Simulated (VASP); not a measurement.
# Te2Mo (P6_3/mmc) in VASP: further runs, part 2 of 2

VASP 6.6.1. The steps go on from the part before.

## (4) Single point, PBEsol, collinear spin

File INCAR:

```
SYSTEM = Te2Mo
PREC = Accurate ; ENCUT = 500
EDIFF = 1E-6 ; ISMEAR = 0
SIGMA = 0.05 ; LREAL = .False.
LASPH = .True. ; NELM = 200
ALGO = Normal ; ISIF = 2
LWAVE = .False. ; LCHARG = .False.
ISPIN = 2 ; MAGMOM = 0 0 0 0 1 1
LORBIT = 11 ; NUPDOWN = 2.0
LMAXMIX = 4 ; GGA = PS
NBANDS = 39 ; GGA_COMPAT = .False.
```

File KPOINTS:

```
Automatic mesh
0
Gamma
  7 7 2
  0 0 0
```

File POSCAR:

```
Te2Mo
1.0
    3.5181997400      0.0000000000      0.0000000000
   -1.7590998700      3.0468503500      0.0000000000
    0.0000000000      0.0000000000     13.9735999500
Te Mo
4 2
Direct
    0.3333333333      0.6666666667      0.6210000000
    0.6666666667      0.3333333333      0.1210000000
    0.3333333333      0.6666666667      0.8790000000
    0.6666666667      0.3333333333      0.3790000000
    0.3333333333      0.6666666667      0.2500000000
    0.6666666667      0.3333333333      0.7500000000
```

Potentials or basis: VASP PAW PBE potentials, release 64 (Te, Mo_sv).

On the command line:

```
cat potpaw_PBE.64/Te/POTCAR potpaw_PBE.64/Mo_sv/POTCAR > POTCAR
mpirun -np 1 vasp_std > vasp.out
```

OUTCAR:

```text
SYSTEM = Te2Mo
   PREC = Accurate
   ENCUT = 500
   EDIFF = 1E-6
   ISMEAR = 0
   LREAL = .False.
   LASPH = .True.
   NELM = 200
   ISIF = 2
   ISPIN = 2
   LORBIT = 11
   NUPDOWN = 2.0
   GGA = PS

 ion  position               nearest neighbor table
   1  0.333  0.667  0.621-   6 2.72   6 2.72   6 2.72   3 3.61
   2  0.667  0.333  0.121-   5 2.72   5 2.72   5 2.72   4 3.61
   3  0.333  0.667  0.879-   6 2.72   6 2.72   6 2.72   1 3.61
   4  0.667  0.333  0.379-   5 2.72   5 2.72   5 2.72   2 3.61
   5  0.333  0.667  0.250-   2 2.72   4 2.72   2 2.72   4 2.72   2 2.72   4 2.72
   6  0.667  0.333  0.750-   1 2.72   3 2.72   1 2.72   3 2.72   1 2.72   3 2.72

  LATTYP: Found a hexagonal cell.
 ALAT       =     3.5181997400
 C/A-ratio  =     3.9718040426

  Lattice vectors:

 A1 = (   3.5181997400,   0.0000000000,   0.0000000000)
 A2 = (  -1.7590998700,   3.0468503500,   0.0000000000)
 A3 = (   0.0000000000,   0.0000000000,  13.9735999500)

Analysis of symmetry for initial positions (statically):
[... 1521 lines left out ...]
  Total        0.9739046      0.9739046      0.1964250      0.0000000     -0.0000000      0.0000000
  in kB       10.4171059     10.4171059      2.1010064      0.0000000     -0.0000000      0.0000000
  external PRESSURE =       7.6450727 kB  Pullay stress =       0.0000000 kB

 VOLUME and BASIS-vectors are now :
 -----------------------------------------------------------------------------
  energy-cutoff  :      500.00
  volume of cell :      149.79
      direct lattice vectors                 reciprocal lattice vectors
     3.518199740  0.000000000  0.000000000     0.284236278  0.164103892  0.000000000
    -1.759099870  3.046850350  0.000000000     0.000000000  0.328207783  0.000000000
     0.000000000  0.000000000 13.973599950     0.000000000  0.000000000  0.071563520

 POSITION                                       TOTAL-FORCE (eV/Angst)
 -----------------------------------------------------------------------------------
     -0.00000      2.03123      8.67761         0.000000     -0.000000     -0.196316
      1.75910      1.01562      1.69081        -0.000000      0.000000     -0.196316
     -0.00000      2.03123     12.28279         0.000000     -0.000000      0.196316
      1.75910      1.01562      5.29599        -0.000000      0.000000      0.196316
     -0.00000      2.03123      3.49340        -0.000000     -0.000000     -0.000000
      1.75910      1.01562     10.48020         0.000000      0.000000     -0.000000
 -----------------------------------------------------------------------------------
    total drift:                               -0.000000      0.000000     -0.000000

  FREE ENERGIE OF THE ION-ELECTRON SYSTEM (eV)
  ---------------------------------------------------
  free  energy   TOTEN  =       -38.1103009112 eV

  energy  without entropy=      -38.0994262841  energy(sigma->0) =      -38.10486360

 total charge

# of ion       s       p       d       tot
------------------------------------------
    1        1.389   1.959   0.066   3.414
    2        1.389   1.959   0.066   3.414
    3        1.389   1.959   0.066   3.414
    4        1.389   1.959   0.066   3.414
    5        2.258   6.143   4.016  12.417
    6        2.258   6.143   4.016  12.417
--------------------------------------------------
tot         10.071  20.121   8.298  38.489

 magnetization (x)

# of ion       s       p       d       tot
------------------------------------------
    1        0.005   0.029   0.004   0.037
    2        0.005   0.029   0.004   0.037
    3        0.005   0.029   0.004   0.037
    4        0.005   0.029   0.004   0.037
    5        0.014   0.010   0.697   0.722
    6        0.014   0.010   0.697   0.722
--------------------------------------------------
tot          0.047   0.136   1.410   1.594
```

stdout:

```text
POSCAR found type information on POSCAR TeMo
 POSCAR found :  2 types and       6 ions
 scaLAPACK will be used
 -----------------------------------------------------------------------------
|                                                                             |
|                                                                             |
|     You enforced a specific xc type in the INCAR file but a different       |
|     I HOPE YOU KNOW WHAT YOU ARE DOING!                                     |
|                                                                             |
 -----------------------------------------------------------------------------

 LDA part: xc-table for (Slater+PW92), standard interpolation
 POSCAR, INCAR and KPOINTS ok, starting setup
 FFT: planning ... GRIDC
 FFT: planning ... GRID_SOFT
 FFT: planning ... GRID
 WAVECAR not read
 entering main loop
```

Wall time 3.4 min (1 thread of Oxide Virtual Turin-like, shared host); peak memory 0.37 GiB.

What came out:

```yaml
Free_energy: -38.1103 eV
Pressure: 0.8 GPa
Largest_force: 0.196 eV/Å
Net_moment: 2.00 μB per cell
Site_moments: Te +0.04; Mo +0.72 μB
Valence_electrons_inside_the_program's_atomic_spheres: Te 3.41; Mo 12.42
```

Forces on the atoms (eV/Å):
```
Te   0.000  0.000 -0.196
Te   0.000  0.000 -0.196
Te   0.000  0.000  0.196
Te   0.000  0.000  0.196
Mo   0.000  0.000  0.000
Mo   0.000  0.000  0.000
```

Caveat: the PAW data sets were made with another functional, which shifts forces and pressure a little; spin-orbit coupling is left out, which moves the levels of the heavy elements; this functional lacks dispersion, which binds layers or chains, so the pressure and a relaxed spacing across them are unreliable; the total moment is fixed, so each spin has its own Fermi level and the state may be an excited one.

## (5) The runs side by side

```csv
fixed moment (μB),pressure (GPa),moment (μB),largest force (eV/Å)
4.0,4.1,4.00,0.51
-,-1.0,0.00,0.06
2.0,0.8,2.00,0.20
```

Alike in all rows: task single point; level PBEsol; potentials or basis VASP PAW PBE potentials, release 64 (Te, Mo_sv); spin collinear; cell as given; k mesh 7 × 7 × 2; cutoff (eV) 500; smearing gaussian 0.05 eV.

Caveats: the PAW data sets were made with another functional, which shifts forces and pressure a little; spin-orbit coupling is left out, which moves the levels of the heavy elements; this functional lacks dispersion, which binds layers or chains, so the pressure and a relaxed spacing across them are unreliable; the total moment is fixed, so each spin has its own Fermi level and the state may be an excited one (at least some runs); the cell stands under pressure (at least some runs).

Absolute energies hang on the potentials; compare differences alone.

## (6) Comparison with measurements

Step 3. Against the measured gap of Te2Mo, 0.88 eV (indirect; 300 K; quoted in “Broadband infrared study of pressure-tunable Fano resonance and metallization transition in 2H-MoTe2”, 2022, pmc:9569381), the calculated 0.81 eV is off by -0.07 eV. Spin-orbit coupling on Mo, Te is left out. The value is that of PBEsol on a finite k mesh, which can miss the band edges, without temperature or zero-point motion. Semilocal functionals fall short of measured gaps as a rule.
